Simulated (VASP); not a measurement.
# Ti: vibrations by perturbation theory with PBE

Ti:

```
Ti
1.0
     2.92046    0.00000    0.00000
    -1.46023    2.52919    0.00000
     0.00000    0.00000    4.63374
Ti
2
Direct
  0.33333 0.66667 0.25000
  0.66667 0.33333 0.75000
```

```yaml
Program: VASP 6.6.1
Task: vibrations by perturbation theory
Functional: PBE
Potentials_or_basis: VASP PAW PBE potentials, release 64 (Ti_sv)
Cutoff: 520 eV
k_mesh: 18 × 18 × 10
Occupations: fermi-dirac, width 0.15 eV
Spin: no spin polarisation
Dipole_correction: no
Further_INCAR_settings: ALGO = Normal; EDIFF = 1e-08; NBANDS = 19; IBRION = 8; NSW = 1
```

* Highest phonon frequency at Γ: 208 cm⁻¹

Phonon frequencies in cm⁻¹ (negative: imaginary):
| q point | frequencies |
| --- | --- |
| (0.000, 0.000, 0.000) | 0 0 0 114 114 208 |

Wall time 52 min on 1 thread of Oxide Virtual Turin-like Processor (shared host), peak memory 1.1 GiB.

Caveat: the cell stands under pressure or tension, which shifts response properties.
